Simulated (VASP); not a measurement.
Set up this calculation in VASP 6.6.1, as the native input.

```
Task                   : relaxation of cell and atoms
Functional             : PBE
Potentials or basis    : VASP PAW PBE potentials, release 64 (C)
Cutoff                 : 600 eV
k mesh                 : 6 × 8 × 4
Occupations            : gaussian, width 0.1 eV
Spin                   : no spin polarisation
Dipole correction      : no
Further INCAR settings : ALGO = Normal; EDIFF = 1e-06; IBRION = 2; EDIFFG = -0.04; NSW = 90; ISIF = 3
```

The structure of C lies in POSCAR:

```
C
1.0
    2.9265057399      0.0000000000      0.0000000000
   -0.5194714705      2.2908669638      0.0000000000
   -1.6910322274     -0.7968040250      4.0672866634
C
2
Direct
    0.1388758663      0.0906487650      0.1450709084
    0.1107585184      0.4704672608      0.0574509358
```

The cell was generated, and may not be a known phase.

One way to write it, as run:

INCAR

```
SYSTEM = C
ALGO     = Normal         ! electronic algorithm
EDIFF    = 1E-6           ! SCF threshold, eV
EDIFFG   = -0.04          ! ionic threshold
ENCUT    = 600            ! plane-wave cutoff, eV
GGA      = PE             ! functional
IBRION   = 2              ! ionic algorithm
ISIF     = 3              ! what is computed and relaxed
ISMEAR   = 0              ! smearing method
LASPH    = .TRUE.         ! aspherical terms in the spheres
LCHARG   = .FALSE.        ! write CHGCAR
LREAL    = .FALSE.        ! projectors in reciprocal space
LWAVE    = .FALSE.        ! write WAVECAR
NELM     = 60             ! most SCF steps
NSW      = 90             ! ionic steps
PREC     = Accurate       ! precision mode
SIGMA    = 0.1            ! smearing width, eV
```

KPOINTS

```
k-points
0
G
  6 8 4
  0 0 0
```

Potentials or basis: VASP PAW PBE potentials, release 64 (C).

Run with:

```bash
$ cat potpaw_PBE.64/C/POTCAR > POTCAR
$ mpirun -np 1 vasp_std > vasp.out
```

Results of the run:

| Property | Result |
| --- | --- |
| Relaxed volume | 7.64 Å³/atom |
| Relaxed cell | a = 1.648 Å, b = 1.991 Å, c = 4.972 Å, α = 100.92°, β = 107.18°, γ = 89.87° |
| Space group after relaxing (to 0.1 Å) | P-1 (No. 2) |
| Pressure after relaxing | -0.4 GPa |
| Largest force after relaxing | 0.023 eV/Å |
| Band gap on the k mesh | zero (bands 4 and 5 overlap by 8.51 eV) |

Caveat: the k points lie up to 0.65 Å⁻¹ apart in the final cell, too coarse for converged energies and pressures of a metal; the volume moved by over 15 % at a fixed basis, so the end points are rough.

Wall time 5.8 min on 1 thread of AMD EPYC 9R45 96-Core Processor (Zen 5), with other jobs on the host, peak memory 0.12 GiB.
